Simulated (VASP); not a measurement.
# Al2Cu3 in VASP: a series of runs

The runs below take Al2Cu3 through single point, with PBE.

Everything below comes from runs of VASP 6.6.1. Logs are shortened: lines on timing, memory, paths and dates and some standing lists are left out, and cuts for length are marked.

**1. The cell of the first run**

It takes space group C2/c (No. 15, monoclinic). The conventional cell has a = 9.064 Å, b = 4.515 Å, c = 6.809 Å, α = 90.00°, β = 110.16°, γ = 90.00°. Al (site symmetry 1) has 9 Cu at 2.56 to 2.68 Å and 3 Al at 2.64 to 2.75 Å within 3.4 Å. Cu (site symmetry 1) has 6 Al at 2.59 to 2.68 Å and 6 Cu at 2.60 to 2.71 Å within 3.4 Å. Cu (site symmetry 2) has 6 Al at 2.56 to 2.67 Å and 6 Cu at 2.65 to 2.71 Å within 3.4 Å.

**2. Single point, PBE**

File INCAR:

```
SYSTEM = Al2Cu3
PREC     = Accurate       ! precision mode
ENCUT    = 520            ! plane-wave cutoff, eV
EDIFF    = 1E-6           ! SCF threshold, eV
ISMEAR   = 0              ! smearing method
SIGMA    = 0.1            ! smearing width, eV
LREAL    = .False.        ! projectors in reciprocal space
LASPH    = .True.         ! aspherical terms in the spheres
NELM     = 100            ! most SCF steps
ALGO     = Fast           ! electronic algorithm
ISIF     = 2              ! what is computed and relaxed
LWAVE    = .False.        ! write WAVECAR
LCHARG   = .True.         ! write CHGCAR
GGA      = PE             ! functional
LELF     = .True.         ! ELF
LVHAR    = .True.       
NBANDS   = 50             ! bands
```

File KPOINTS:

```
regular mesh
0
Gamma
  4 4 4
  0 0 0
```

File POSCAR:

```
Al2Cu3
1.0
    4.5319341073     -2.2573481598      0.0000000000
    4.5319341073      2.2573481598      0.0000000000
   -2.3467155210      0.0000000000      6.3913934922
Al Cu
4 6
Direct
    0.0802156467      0.7192990865      0.5457891970
    0.7192990865      0.0802156467      0.0457891970
    0.2807009135      0.9197843533      0.9542108030
    0.9197843533      0.2807009135      0.4542108030
    0.1265643274      0.4716162317      0.8491623918
    0.4716162317      0.1265643274      0.3491623918
    0.5283837683      0.8734356726      0.6508376082
    0.8734356726      0.5283837683      0.1508376082
    0.6736171356      0.3263828644      0.7500000000
    0.3263828644      0.6736171356      0.2500000000
```

Potentials or basis: VASP PAW PBE potentials, release 64 (Al, Cu).

Command:

```sh
$ cat potpaw_PBE.64/Al/POTCAR potpaw_PBE.64/Cu/POTCAR > POTCAR
$ mpirun -np 1 vasp_std > vasp.out
```

OUTCAR:

```text
SYSTEM = Al2Cu3
   PREC = Accurate
   ENCUT = 520
   EDIFF = 1E-6
   ISMEAR = 0
   LREAL = .False.
   LASPH = .True.
   NELM = 100
   ISIF = 2
   GGA = PE

 ion  position               nearest neighbor table
   1  0.080  0.719  0.546-  10 2.56   6 2.59   5 2.62   9 2.62   4 2.64   6 2.65   7 2.66   9 2.67
                             4 2.67   8 2.67   7 2.68   3 2.75
   2  0.719  0.080  0.046-   9 2.56   5 2.59   6 2.62  10 2.62   3 2.64   5 2.65   8 2.66  10 2.67
                             3 2.67   7 2.67   8 2.68   4 2.75
   3  0.281  0.920  0.954-  10 2.56   8 2.59   7 2.62   9 2.62   2 2.64   8 2.65   5 2.66   9 2.67
                             2 2.67   6 2.67   5 2.68   1 2.75
   4  0.920  0.281  0.454-   9 2.56   7 2.59   8 2.62  10 2.62   1 2.64   7 2.65   6 2.66  10 2.67
                             1 2.67   5 2.67   6 2.68   2 2.75
   5  0.127  0.472  0.849-   2 2.59   8 2.60   1 2.62   7 2.62   7 2.62   9 2.65   2 2.65   3 2.66
                             9 2.66   4 2.67   3 2.68  10 2.71
   6  0.472  0.127  0.349-   1 2.59   7 2.60   2 2.62   8 2.62   8 2.62  10 2.65   1 2.65   4 2.66
                            10 2.66   3 2.67   4 2.68   9 2.71
   7  0.528  0.873  0.651-   4 2.59   6 2.60   3 2.62   5 2.62   5 2.62   9 2.65   4 2.65   1 2.66
                             9 2.66   2 2.67   1 2.68  10 2.71
   8  0.873  0.528  0.151-   3 2.59   5 2.60   4 2.62   6 2.62   6 2.62  10 2.65   3 2.65   2 2.66
                            10 2.66   1 2.67   2 2.68   9 2.71
   9  0.674  0.326  0.750-   2 2.56   4 2.56   3 2.62   1 2.62   7 2.65   5 2.65   7 2.66   5 2.66
                             3 2.67   1 2.67   8 2.71   6 2.71
  10  0.326  0.674  0.250-   1 2.56   3 2.56   4 2.62   2 2.62   8 2.65   6 2.65   8 2.66   6 2.66
                             4 2.67   2 2.67   5 2.71   7 2.71

  LATTYP: Found a base centered monoclinic cell.
 ALAT       =     9.0638682146
 B/A-ratio  =     0.4980981864
 C/A-ratio  =     0.7511799827
 COS(beta)  =    -0.3446695022

  Lattice vectors:

 A1 = (   4.5319341073,  -2.2573481598,   0.0000000000)
 A2 = (   4.5319341073,   2.2573481598,   0.0000000000)
 A3 = (  -2.3467155210,   0.0000000000,   6.3913934922)

Analysis of symmetry for initial positions (statically):
=====================================================================
 Subroutine PRICEL returns:
 Original cell was already a primitive cell.

 Routine SETGRP: Setting up the symmetry group for a
 base centered monoclinic supercell.

 Subroutine GETGRP returns: Found  4 space group operations
 (whereof  2 operations were pure point group operations)
 out of a pool of  4 trial point group operations.

[... 143 lines left out ...]
   NUPDOWN=      -1.0000    fix difference up-down
   EMIN   =  10.00;   EMAX   =-10.00  energy-range for DOS
   EFERMI =   0.00;   METHOD = LEGACY
   ISMEAR =     0;   SIGMA  =   0.10  broadening in eV -4-tet -1-fermi 0-gaus
   EFERMI_NEDOS =   21; number of points for ismear=-14 and -15
   IALGO  =     68    algorithm
   IMIX   =      4    mixing-type and parameters
     AMIX     =   0.40;   BMIX     =  1.00
     AMIX_MAG =   1.60;   BMIX_MAG =  1.00
  volume/ion in A,a.u.               =      13.08        88.25
  Fermi-wavevector in a.u.,A,eV,Ry     =   1.378067  2.604170 25.838414  1.899070
  Thomas-Fermi vector in A             =   2.503163
   LORBIT       =      0    0 simple, 1 ext, 2 COOP (PROOUT), +10 PAW based schemes
   GGA     = PE    functional components
   LHFCALC =     F    Hartree Fock is set to
   AEXX    =    0.0000 exact exchange contribution
   IVDW    =     0    specifies the selected vdW correction
   LEPSILON=     F    determine dielectric tensor
   LRPA    =     F    only Hartree local field effects (RPA)
 non-spin polarized calculation
 RMM-DIIS sequential band-by-band and
 Gauss-broadening in eV      SIGMA  =   0.10
  energy-cutoff  :      520.00
  volume of cell :      130.77
 maximum number of plane-waves:      3546
 NGX is ok and might be reduce to    40

 number of electron      77.9999985 magnetization

 Free energy of the ion-electron system (eV)
  ---------------------------------------------------
  ext. energy  EPLUGINS =         0.00000000
  ---------------------------------------------------
  free energy    TOTEN  =       -39.23066867 eV

  energy without entropy =      -39.21802575  energy(sigma->0) =      -39.22434721

 E-fermi :   8.4643     XC(G=0): -11.7371

 val. band max:        8.4602539488   @ k =   0.0000   0.0000   0.0000
 cond. band min:       8.4762902194   @ k =  -0.2500   0.5000   0.2500
 fundamental gap:      0.0160362705
 Fermi energy:         8.4642726159

 k-point     1 :       0.0000    0.0000    0.0000
  band No.  band energies     occupation
      1      -2.3478      2.00000
      2       0.9191      2.00000
      3       1.2827      2.00000
      4       3.0274      2.00000
      5       3.3662      2.00000
      6       3.7790      2.00000
[... 1261 lines left out ...]
     49      14.5052      0.00000
     50      14.6605      0.00000

------------------------ aborting loop because EDIFF is reached ----------------------------------------

  FORCE on cell =-STRESS in cart. coord.  units (eV):
  Direction    XX          YY          ZZ          XY          YZ          ZX
  --------------------------------------------------------------------------------------
  -------------------------------------------------------------------------------------
  Total        0.7831626      0.3081993      0.0285700      0.0000000      0.0000000      0.5868397
  in kB        9.5952177      3.7760223      0.3500364      0.0000000      0.0000000      7.1898920
  external PRESSURE =       4.5737588 kB  Pullay stress =       0.0000000 kB

 VOLUME and BASIS-vectors are now :
 -----------------------------------------------------------------------------
  energy-cutoff  :      520.00
  volume of cell :      130.77
      direct lattice vectors                 reciprocal lattice vectors
     4.531934107 -2.257348160  0.000000000     0.110328171 -0.221498840  0.040508980
     4.531934107  2.257348160  0.000000000     0.110328171  0.221498840  0.040508980
    -2.346715521  0.000000000  6.391393492     0.000000000  0.000000000  0.156460403

 POSITION                                       TOTAL-FORCE (eV/Angst)
 -----------------------------------------------------------------------------------
      2.34254      1.44263      3.48835        -0.015415      0.001989     -0.014405
      3.51589     -1.44263      0.29266        -0.015415     -0.001989     -0.014405
      3.20126      1.44263      6.09874         0.015415      0.001989      0.014405
      4.37462     -1.44263      2.90304         0.015415     -0.001989      0.014405
      0.71817      0.77890      5.42733         0.004932     -0.001670     -0.001361
      1.89153     -0.77890      2.23163         0.004932      0.001670     -0.001361
      4.82562      0.77890      4.15976        -0.004932     -0.001670      0.001361
      5.99898     -0.77890      0.96406        -0.004932      0.001670      0.001361
      2.77190     -0.78383      4.79355         0.000000      0.016044     -0.000000
      3.94526      0.78383      1.59785         0.000000     -0.016044      0.000000
 -----------------------------------------------------------------------------------
    total drift:                                0.000000      0.000000     -0.000000

  FREE ENERGIE OF THE ION-ELECTRON SYSTEM (eV)
  ---------------------------------------------------
  free  energy   TOTEN  =       -39.2306686679 eV

  energy  without entropy=      -39.2180257508  energy(sigma->0) =      -39.22434721
```

OSZICAR:

```text
N       E                     dE             d eps       ncg     rms          rms(c)
DAV:   1     0.637565347879E+03    0.63757E+03   -0.32213E+04  2400   0.222E+03
DAV:   2     0.267758817647E+02   -0.61079E+03   -0.59099E+03  2400   0.432E+02
DAV:   3    -0.462431724553E+02   -0.73019E+02   -0.65815E+02  2642   0.190E+02
DAV:   4    -0.492699459041E+02   -0.30268E+01   -0.29811E+01  3666   0.498E+01
DAV:   5    -0.493213597583E+02   -0.51414E-01   -0.51372E-01  3710   0.553E+00    0.274E+01
RMM:   6    -0.495002963145E+02   -0.17894E+00   -0.16806E+02  2634   0.145E+02    0.215E+01
RMM:   7    -0.392147590704E+02    0.10286E+02   -0.47638E+01  2460   0.819E+01    0.194E+00
RMM:   8    -0.392224327893E+02   -0.76737E-02   -0.16474E+00  2739   0.154E+01    0.137E+00
RMM:   9    -0.392406733806E+02   -0.18241E-01   -0.51954E-01  3138   0.359E+00    0.954E-01
RMM:  10    -0.392296891118E+02    0.10984E-01   -0.79339E-02  2772   0.246E+00    0.432E-01
RMM:  11    -0.392294480158E+02    0.24110E-03   -0.38401E-02  2948   0.153E+00    0.173E-01
RMM:  12    -0.392305387921E+02   -0.10908E-02   -0.14279E-02  3288   0.721E-01    0.989E-02
RMM:  13    -0.392305622993E+02   -0.23507E-04   -0.24562E-03  2856   0.388E-01    0.431E-02
RMM:  14    -0.392306660754E+02   -0.10378E-03   -0.12927E-03  3200   0.244E-01    0.366E-02
RMM:  15    -0.392306580476E+02    0.80278E-05   -0.24645E-04  2790   0.156E-01    0.204E-02
RMM:  16    -0.392306664680E+02   -0.84204E-05   -0.14307E-04  3241   0.856E-02    0.656E-03
RMM:  17    -0.392306683420E+02   -0.18740E-05   -0.19938E-05  2750   0.224E-02    0.107E-02
RMM:  18    -0.392306686679E+02   -0.32583E-06   -0.22245E-06  1852   0.149E-02
   1 F= -.39230669E+02 E0= -.39224347E+02  d E =-.126429E-01
```

Run time: 6.9 min. Hardware: 1 thread of Intel Xeon Platinum 8488C (Sapphire Rapids), shared host; peak memory 0.33 GiB.

What came out:

| Item | Value |
| --- | --- |
| Free energy | -39.2307 eV |
| Pressure | 0.5 GPa |
| Largest force | 0.021 eV/Å |
| Band gap on the k mesh | zero (bands 39 and 40 overlap by 2.28 eV) |

Forces in eV/Å, atoms in the order of the input:
```
Al  -0.015  0.002 -0.014
Al  -0.015 -0.002 -0.014
Al   0.015  0.002  0.014
Al   0.015 -0.002  0.014
Cu   0.005 -0.002 -0.001
Cu   0.005  0.002 -0.001
Cu  -0.005 -0.002  0.001
Cu  -0.005  0.002  0.001
Cu   0.000  0.016  0.000
Cu   0.000 -0.016  0.000
```

Caveat: the k points lie up to 0.39 Å⁻¹ apart, too coarse for converged energies and pressures of a metal.

**3. Single point, PBE**

File INCAR:

```
PREC     = Accurate       # precision mode
ENCUT    = 520            # plane-wave cutoff, eV
EDIFF    = 1E-7           # SCF threshold, eV
ISMEAR   = 0              # smearing method
SIGMA    = 0.2            # smearing width, eV
LREAL    = False          # projectors in reciprocal space
LASPH    = True           # aspherical terms in the spheres
NELM     = 100            # most SCF steps
ALGO     = Fast           # electronic algorithm
ISIF     = 2              # what is computed and relaxed
LWAVE    = False          # write WAVECAR
LCHARG   = False          # write CHGCAR
GGA      = PE             # functional
NBANDS   = 50             # bands
```

File KPOINTS:

```
regular mesh
0
Gamma
  6 6 4
```

File POSCAR:

```
Al2Cu3
1.0
   -2.2569667233      3.9100617154     -0.0012044461
    2.2928600462     -1.2842779524     -4.3275318125
   -5.8893428922     -3.3989486075      0.3460826059
Al Cu
4 6
Direct
    0.5802310513      0.2995301378      0.5457913752
    0.2192954015      0.2995040336      0.0457900606
    0.7807163181      0.7005068943      0.9542129811
    0.4197592782      0.7004612833      0.4542057274
    0.6265797319      0.0981959636      0.8491645700
   -0.0283944076      0.0981616759      0.3491639219
    1.0283863124      0.9018349786      0.6508330908
    0.3734220351      0.9017971000      0.1508339183
    0.1736291357      0.5000085955      0.7500032650
    0.8263751435      0.4999993375      0.2500010896
```

Potentials or basis: VASP PAW PBE potentials, release 64 (Al, Cu).

Command:

```sh
$ cat potpaw_PBE.64/Al/POTCAR potpaw_PBE.64/Cu/POTCAR > POTCAR
$ mpirun -np 1 vasp_std > vasp.out
```

Run time: 14 min. Hardware: 1 thread of Intel Xeon Platinum 8488C (Sapphire Rapids), shared host; peak memory 0.5 GiB.

Results (log left out):

```yaml
Free_energy: -39.3695 eV
Pressure: 0.4 GPa
Largest_force: 0.005 eV/Å
Band_gap_on_the_k_mesh: zero (bands 39 and 40 overlap by 2.28 eV)
```

Forces on the atoms (eV/Å):
```
Al  -0.003 -0.003  0.000
Al  -0.004  0.000 -0.001
Al   0.004  0.000  0.001
Al   0.003  0.003  0.000
Cu  -0.001 -0.001 -0.001
Cu  -0.001 -0.001 -0.001
Cu   0.001  0.001  0.001
Cu   0.001  0.001  0.001
Cu  -0.001  0.002  0.000
Cu   0.001 -0.001  0.000
```

Levels at points of the mesh, in eV from the Fermi level:
```csv
k point,band 35,band 36,band 37,band 38,band 39,band 40,band 41,band 42,band 43,band 44
"(0.00, 0.00, 0.00)",-1.73,-0.98,-0.62,-0.60,-0.35,-0.05,0.30,1.75,1.97,1.97
"(0.50, 0.00, 0.00)",-2.36,-2.32,-2.12,-1.85,-1.46,-1.29,2.93,3.03,3.68,3.74
"(0.00, 0.50, 0.00)",-2.34,-1.91,-1.13,-0.92,0.99,1.07,1.09,1.48,2.53,4.13
"(0.50, 0.50, 0.00)",-2.36,-2.32,-2.12,-1.85,-1.46,-1.29,2.92,3.03,3.68,3.74
"(0.00, 0.00, 0.50)",-1.43,-1.43,-0.99,-0.99,0.53,0.53,1.07,1.07,1.32,1.32
"(0.50, 0.00, 0.50)",-2.44,-2.21,-1.93,-1.93,0.43,0.44,0.91,1.17,2.12,2.62
"(0.00, 0.50, 0.50)",-1.58,-1.58,-1.43,-1.43,-0.59,-0.59,2.83,2.83,4.21,4.21
"(0.50, 0.50, 0.50)",-2.44,-2.21,-1.93,-1.93,0.43,0.44,0.91,1.17,2.12,2.62
```

The gap in the log of VASP goes by the Fermi energy; the results here count the filled bands.